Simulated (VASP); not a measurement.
# DyMgF (P1) in VASP: relaxation of cell and atoms with PBE

Aim: the relaxation of cell and atoms of DyMgF with PBE.

Program: VASP 6.6.1. These are calculated values, not measurements. Logs are shortened: lines on timing, memory, paths and dates and some standing lists are left out, and cuts for length are marked.

## Step 1: The cell of the first run

The typed cell holds 12 atoms: a = 3.436 Å, b = 3.455 Å, c = 20.258 Å, α = 89.35°, β = 88.96°, γ = 90.56°.

## Step 2: Relaxation of cell and atoms, PBE

INCAR reads:

```
SYSTEM = DyMgF
ALGO = Normal
EDIFF = 1E-7
EDIFFG = -0.025
ENCUT = 600
GGA = PE
GGA_COMPAT = .FALSE.
IBRION = 2
ISIF = 3
ISMEAR = 0
LASPH = .TRUE.
LCHARG = .FALSE.
LMAXMIX = 6
LREAL = .FALSE.
LWAVE = .FALSE.
NELM = 200
NELMIN = 4
NSW = 80
PREC = Accurate
SIGMA = 0.2
```

KPOINTS reads:

```
k-points
0
G
  6 6 1
  0 0 0
```

POSCAR reads:

```
DyMgF
1.0
    3.4353683877     -0.0170117722      0.0310462548
   -0.0170117722      3.4552301331      0.0194266830
    0.1839799684      0.1151224370     20.2572031463
Dy Mg F
4 4 4
Direct
   -0.0152708052      0.5105226076      0.1914564084
   -0.0102015681      0.4994961501      0.6883285917
    0.4980821708      0.0150496462      0.3110552176
    0.5209368693      0.0058609695      0.8104344421
    1.0265745575      0.4749166190      0.4404576669
    0.9900418372      0.5263825499      0.9400486905
    0.4979499001      0.0010339943      0.0547548358
    0.5032140362     -0.0121564939      0.5614149656
   -0.0147588330     -0.0037005933     -0.0032531627
    0.0085132300     -0.0007168886      0.5025768180
    0.5096409423      0.4913017402      0.0012910421
    0.4852776628      0.4920096990      0.5014344841
```

Potentials or basis: VASP PAW PBE potentials, release 64 (Dy_3, Mg, F), 4f in core.

Command:

```
$ cat potpaw_PBE.64/Dy_3/POTCAR potpaw_PBE.64/Mg/POTCAR potpaw_PBE.64/F/POTCAR > POTCAR
$ mpirun -np 1 vasp_std > vasp.out
```

OUTCAR:

```text
SYSTEM = DyMgF
   EDIFF = 1E-7
   EDIFFG = -0.025
   ENCUT = 600
   GGA = PE
   IBRION = 2
   ISIF = 3
   ISMEAR = 0
   LASPH = .TRUE.
   LREAL = .FALSE.
   NELM = 200
   NELMIN = 4
   NSW = 80
   PREC = Accurate

 ion  position               nearest neighbor table
   1  0.985  0.511  0.191-   3 3.36   3 3.42   3 3.47   3 3.49   7 3.65   7 3.67   7 3.71   7 3.72

   2  0.990  0.499  0.688-   4 3.37   4 3.43   8 3.50   8 3.52   4 3.53   4 3.56   8 3.57   8 3.58

   3  0.498  0.015  0.311-   1 3.36   1 3.42   5 3.47   1 3.47   1 3.49   5 3.56   5 3.59   5 3.71

   4  0.521  0.006  0.810-   2 3.37   2 3.43   6 3.51   2 3.53   6 3.55   2 3.56   6 3.60   6 3.67

   5  0.027  0.475  0.440-  12 2.02  10 2.06  12 2.22  10 2.22   8 3.41   8 3.43   3 3.47   8 3.47
                             8 3.52   3 3.56   3 3.59   3 3.71
   6  0.990  0.526  0.940-   9 2.00  11 2.05   9 2.15  11 2.20   7 3.31   7 3.35   7 3.36   7 3.44
                             4 3.51   4 3.55   4 3.60   4 3.67
   7  0.498  0.001  0.055-  11 2.00   9 2.03  11 2.08   9 2.14   6 3.31   6 3.35   6 3.36   6 3.44
                             1 3.65   1 3.67   1 3.71   1 3.72
   8  0.503  0.988  0.561-  10 2.09  10 2.09  12 2.11  12 2.11   5 3.41   5 3.43   5 3.47   2 3.50
                             2 3.52   5 3.52   2 3.57   2 3.58
   9  0.985  0.996  0.997-   6 2.00   7 2.03   7 2.14   6 2.15
  10  0.009  0.999  0.503-   5 2.06   8 2.09   8 2.09   5 2.22
  11  0.510  0.491  0.001-   7 2.00   6 2.05   7 2.08   6 2.20
  12  0.485  0.492  0.501-   5 2.02   8 2.11   8 2.11   5 2.22

  LATTYP: Found a triclinic cell.
 ALAT       =     3.4355507898
 B/A-ratio  =     1.4252390512
 C/A-ratio  =     6.5902828296
 COS(alpha) =     0.0017884340
 COS(beta)  =     0.3166641308
 COS(gamma) =     0.7085691169

  Lattice vectors:

 A1 = (  -3.4353683877,   0.0170117722,  -0.0310462548)
 A2 = (  -3.4523801599,   3.4722419053,  -0.0116195718)
 A3 = (  -7.0206931994,  -6.9915591588, -20.3581490219)

Analysis of symmetry for initial positions (statically):
=====================================================================
 Subroutine PRICEL returns:
 Original cell was already a primitive cell.

 Routine SETGRP: Setting up the symmetry group for a
 triclinic supercell.

 Subroutine GETGRP returns: Found  1 space group operations
 (whereof  1 operations were pure point group operations)
 out of a pool of  2 trial point group operations.

The static configuration has the point symmetry C_1 .

Analysis of symmetry for dynamics (positions and initial velocities):
=====================================================================
 Subroutine PRICEL returns:
 Original cell was already a primitive cell.

 Routine SETGRP: Setting up the symmetry group for a
 triclinic supercell.

 Subroutine GETGRP returns: Found  1 space group operations
 (whereof  1 operations were pure point group operations)
 out of a pool of  2 trial point group operations.

The dynamic configuration has the point symmetry C_1 .

 Subroutine INISYM returns: Found  1 space group operations
 (whereof  1 operations are pure point group operations),
 and found     1 'primitive' translations

----------------------------------------------------------------------------------------

                                     Primitive cell

  volume of cell :     240.4194

  direct lattice vectors                    reciprocal lattice vectors
     3.435368388 -0.017011772  0.031046255     0.291120738  0.001448240 -0.002652247
    -0.017011772  3.455230133  0.019426683     0.001448240  0.289432775 -0.001658010
     0.183979968  0.115122437 20.257203146    -0.000447561 -0.000279786  0.049370811

  length of vectors
     3.435550790  3.455326623 20.258365707     0.291136421  0.289441147  0.049373633

  position of ions in fractional coordinates (direct lattice)
     0.984729195  0.510522608  0.191456408
     0.989798432  0.499496150  0.688328592
     0.498082171  0.015049646  0.311055218
     0.520936869  0.005860969  0.810434442
     0.026574557  0.474916619  0.440457667
     0.990041837  0.526382550  0.940048690
     0.497949900  0.001033994  0.054754836
     0.503214036  0.987843506  0.561414966
     0.985241167  0.996299407  0.996746837
     0.008513230  0.999283111  0.502576818
     0.509640942  0.491301740  0.001291042
     0.485277663  0.492009699  0.501434484

  ion indices of the primitive-cell ions
   primitive index   ion index
                 1           1
                 2           2
                 3           3
                 4           4
                 5           5
                 6           6
                 7           7
                 8           8
                 9           9
                10          10
                11          11
                12          12

----------------------------------------------------------------------------------------

 KPOINTS: k-points

Automatic generation of k-mesh.
 Grid dimensions read from file:
 generate k-points for:    6    6    1

 Generating k-lattice:

  Cartesian coordinates                     Fractional coordinates (reciprocal lattice)
     0.048520123  0.000241373 -0.000442041     0.166666667  0.000000000  0.000000000
     0.000241373  0.048238796 -0.000276335     0.000000000  0.166666667  0.000000000
    -0.000447561 -0.000279786  0.049370811     0.000000000  0.000000000  1.000000000

  Length of vectors
     0.048522737  0.048240191  0.049373633

  Shift w.r.t. Gamma in fractional coordinates (k-lattice)
     0.000000000  0.000000000  0.000000000

 Subroutine IBZKPT returns following result:
 ===========================================

 Found     20 irreducible k-points:

 Following reciprocal coordinates:
            Coordinates               Weight
  0.000000  0.000000  0.000000      1.000000
  0.166667 -0.000000  0.000000      2.000000
  0.333333 -0.000000  0.000000      2.000000
  0.500000 -0.000000  0.000000      1.000000
 -0.000000  0.166667 -0.000000      2.000000
  0.166667  0.166667  0.000000      2.000000
[... 12 lines left out ...]
  0.333333  0.500000 -0.000000      2.000000
  0.500000  0.500000 -0.000000      1.000000
   k-points           NKPTS =     20   k-points in BZ     NKDIM =     20   number of bands    NBANDS=     43
   number of dos      NEDOS =    301   number of ions     NIONS =     12
   total plane-waves  NPLWV = 127008
   dimension x,y,z NGX =    28 NGY =   28 NGZ =  162
   dimension x,y,z NGXF=    56 NGYF=   56 NGZF=  324
   ions per type =               4   4   4
   NGX,Y,Z   is equivalent  to a cutoff of  13.55, 13.47, 13.29 a.u.
   NGXF,Y,Z  is equivalent  to a cutoff of  27.10, 26.94, 26.59 a.u.
 SYSTEM =  DyMgF
   PREC   = accura    normal or accurate (medium, high low for compatibility)
   ISTART =      0    job   : 0-new  1-cont  2-samecut
   ICHARG =      2    charge: 1-file 2-atom 10-const
   ISPIN  =      1    spin polarized calculation?
   LNONCOLLINEAR =      F non collinear calculations
   LSORBIT =      F    spin-orbit coupling
   LASPH  =      T    aspherical Exc in radial PAW
   ENCUT  =  600.0 eV  44.10 Ry    6.64 a.u.   6.86  6.90 40.46*2*pi/ulx,y,z
   NELM   =    200;   NELMIN=  4; NELMDL= -5     # of ELM steps
   EDIFF  = 0.1E-06   stopping-criterion for ELM
   LREAL  =      F    real-space projection
   EDIFFG = -.3E-01   stopping-criterion for IOM
   NSW    =     80    number of steps for IOM
   IBRION =      2    ionic relax: 0-MD 1-quasi-New 2-CG
   NFREE  =      1    steps in history (QN), initial steepest desc. (CG)
   ISIF   =      3    stress and relaxation
   ISYM   =      2    0-nonsym 1-usesym 2-fastsym
   POTIM  = 0.5000    time-step for ionic-motion
   TEBEG  =    0.0;   TEEND  =   0.0 temperature during run
   PSTRESS=    0.0 pullay stress
   NELECT =      72.0000    total number of electrons
   NUPDOWN=      -1.0000    fix difference up-down
   EMIN   =  10.00;   EMAX   =-10.00  energy-range for DOS
   EFERMI =   0.00;   METHOD = LEGACY
   ISMEAR =     0;   SIGMA  =   0.20  broadening in eV -4-tet -1-fermi 0-gaus
   EFERMI_NEDOS =   21; number of points for ismear=-14 and -15
   IALGO  =     38    algorithm
   IMIX   =      4    mixing-type and parameters
     AMIX     =   0.40;   BMIX     =  1.00
     AMIX_MAG =   1.60;   BMIX_MAG =  1.00
  volume/ion in A,a.u.               =      20.03       135.20
  Fermi-wavevector in a.u.,A,eV,Ry     =   1.095290  2.069798 16.322372  1.199661
  Thomas-Fermi vector in A             =   2.231611
   LORBIT       =      0    0 simple, 1 ext, 2 COOP (PROOUT), +10 PAW based schemes
   GGA     = PE    functional components
   LHFCALC =     F    Hartree Fock is set to
   AEXX    =    0.0000 exact exchange contribution
   IVDW    =     0    specifies the selected vdW correction
   LEPSILON=     F    determine dielectric tensor
   LRPA    =     F    only Hartree local field effects (RPA)
 conjugate gradient relaxation of ions
 non-spin polarized calculation
 Gauss-broadening in eV      SIGMA  =   0.20
  energy-cutoff  :      600.00
  volume of cell :      240.42
 maximum number of plane-waves:      8060
   NGX = 13   NGY = 13   NGZ = 81

--------------------------------------- Ionic step        1  -------------------------------------------

 number of electron      72.0000011 magnetization

 Free energy of the ion-electron system (eV)
  ---------------------------------------------------
  ext. energy  EPLUGINS =         0.00000000
  ---------------------------------------------------
  free energy    TOTEN  =       -50.48427484 eV

  energy without entropy =      -50.34851764  energy(sigma->0) =      -50.41639624

------------------------ aborting loop because EDIFF is reached ----------------------------------------

  FORCE on cell =-STRESS in cart. coord.  units (eV):
  Direction    XX          YY          ZZ          XY          YZ          ZX
  --------------------------------------------------------------------------------------
  -------------------------------------------------------------------------------------
  Total        3.4519812      3.7054382      4.7384522      0.5536404     -0.6566017     -1.3974674
  in kB       23.0043287     24.6933901     31.5774929      3.6895121     -4.3756554     -9.3128546
  external PRESSURE =      26.4250706 kB  Pullay stress =       0.0000000 kB
[... 119 lines left out ...]
  FREE ENERGIE OF THE ION-ELECTRON SYSTEM (eV)
  ---------------------------------------------------
  free  energy   TOTEN  =       -50.6916606495 eV

  energy  without entropy=      -50.5496886978  energy(sigma->0) =      -50.62067467

[... ionic steps 4 to 13 ...]

--------------------------------------- Ionic step       14  -------------------------------------------

 number of electron      72.0000004 magnetization

------------------------ aborting loop because EDIFF is reached ----------------------------------------
[... 87 lines left out ...]
--------------------------------------- Ionic step       16  -------------------------------------------

 number of electron      72.0000018 magnetization

 Free energy of the ion-electron system (eV)
  ---------------------------------------------------
  ext. energy  EPLUGINS =         0.00000000
  ---------------------------------------------------
  free energy    TOTEN  =       -50.76449001 eV

  energy without entropy =      -50.62661054  energy(sigma->0) =      -50.69555027

 E-fermi :   3.1480     XC(G=0):  -9.3396

 val. band max:        3.1345793115   @ k =  -0.0000   0.3333  -0.0000
 cond. band min:       3.1506937468   @ k =   0.3333  -0.0000   0.0000
 fundamental gap:      0.0161144353
 Fermi energy:         3.1479576187

 k-point     1 :       0.0000    0.0000    0.0000
  band No.  band energies     occupation
      1     -23.2706      2.00000
      2     -23.2586      2.00000
      3     -21.9954      2.00000
      4     -21.9834      2.00000
      5     -20.3574      2.00000
      6     -20.3499      2.00000
[... 948 lines left out ...]
  FREE ENERGIE OF THE ION-ELECTRON SYSTEM (eV)
  ---------------------------------------------------
  free  energy   TOTEN  =       -50.7644900084 eV

  energy  without entropy=      -50.6266105357  energy(sigma->0) =      -50.69555027

 reached required accuracy - stopping structural energy minimisation
```

Run time: 34 min. Hardware: 1 thread of Intel Xeon 6975P-C (Granite Rapids), shared host; peak memory 0.54 GiB.

Results:

```yaml
Free_energy: -50.7645 eV
Relaxed_volume: 20.95 Å³/atom
Relaxed_cell: a = 3.480 Å, b = 3.486 Å, c = 20.725 Å, α = 90.03°, β = 90.03°, γ = 89.97°
Space_group_after_relaxing_to_0.1_Å: P4/nmm (No. 129)
Energy_gained_by_relaxing: 23.4 meV/atom
Ionic_steps: 16
Pressure_after_relaxing: 0.0 GPa
Largest_force_after_relaxing: 0.024 eV/Å
Band_gap_on_the_k_mesh: zero (bands 36 and 37 overlap by 0.53 eV)
```

Forces on the atoms (eV/Å):
```
Dy  -0.009  0.000  0.006
Dy  -0.005 -0.005 -0.012
Dy   0.016 -0.007  0.003
Dy   0.001  0.002  0.009
Mg  -0.003  0.006 -0.004
Mg   0.007 -0.001 -0.015
Mg   0.000 -0.013  0.021
Mg  -0.017  0.013  0.011
F    0.013  0.005  0.003
F   -0.003  0.001 -0.007
F   -0.012 -0.002  0.000
F    0.010  0.001 -0.014
```

The path:
```
step  energy change (eV)  largest force (eV/Å)  pressure (GPa)  volume (Å³)
   1              0.0000                0.7306            2.64       240.42
   2             -0.2045                0.4952           -0.31       252.09
   3             -0.2074                0.4998           -0.66       253.73
   4             -0.2473                0.2962           -0.23       252.16
   5             -0.2590                0.1862            0.19       250.74
   6             -0.2685                0.1364            0.05       251.44
   7             -0.2736                0.0838           -0.14       252.45
   8             -0.2761                0.0572            0.03       251.55
   9             -0.2765                0.0581            0.13       250.98
  10             -0.2776                0.0557           -0.03       251.54
  11             -0.2776                0.0614           -0.05       251.60
  12             -0.2784                0.0358           -0.01       251.45
  13             -0.2788                0.0368            0.04       251.25
  14             -0.2794                0.0264           -0.01       251.52
  15             -0.2797                0.0287           -0.06       251.83
  16             -0.2802                0.0244            0.02       251.44
```

Final structure:
```cif
data_structure
_symmetry_space_group_name_H-M 'P 1'
_symmetry_Int_Tables_number 1
_cell_length_a 3.4802
_cell_length_b 3.4861
_cell_length_c 20.7248
_cell_angle_alpha 90.026
_cell_angle_beta 90.029
_cell_angle_gamma 89.967
_cell_volume 251.44
loop_
_atom_site_label
_atom_site_type_symbol
_atom_site_fract_x
_atom_site_fract_y
_atom_site_fract_z
_atom_site_occupancy
Dy1 Dy 0.99812 0.50252 0.18866 1
Dy2 Dy 0.00256 0.49923 0.68909 1
Dy3 Dy 0.49728 0.00166 0.31105 1
Dy4 Dy 0.50118 0.00030 0.81110 1
Mg1 Mg 0.00205 0.49543 0.44251 1
Mg2 Mg 0.99726 0.50345 0.94213 1
Mg3 Mg 0.49728 0.00500 0.05738 1
Mg4 Mg 0.50440 0.99461 0.55792 1
F1 F 0.99685 0.00389 0.99954 1
F2 F 0.00304 0.99493 0.49999 1
F3 F 0.49747 0.50419 0.00001 1
F4 F 0.50251 0.49480 0.50063 1
```

Levels at points of the mesh, in eV from the Fermi level:
```tsv
k point	band 32	band 33	band 34	band 35	band 36	band 37	band 38	band 39	band 40	band 41
(0.00, 0.00, 0.00)	-3.05	-1.69	-1.21	-0.66	-0.63	-0.47	-0.47	0.85	0.87	2.53
(0.50, 0.00, 0.00)	-1.69	-1.04	-1.04	-0.90	-0.89	0.91	0.91	1.00	1.01	1.07
(0.00, 0.50, 0.00)	-1.70	-1.06	-1.06	-0.91	-0.91	0.91	0.92	1.00	1.01	1.06
(0.50, 0.50, 0.00)	-1.41	-0.40	-0.40	-0.33	-0.33	1.09	1.09	1.40	1.41	2.06
```

Caveat: spin-orbit coupling is left out, which moves the levels of the heavy elements; the 4f electrons are frozen in the core, so they carry no moment and show no levels; the run has no spin polarisation. With open d or f shells a metallic result of PBE can be an artefact of self-interaction; +U or a hybrid may open a gap.
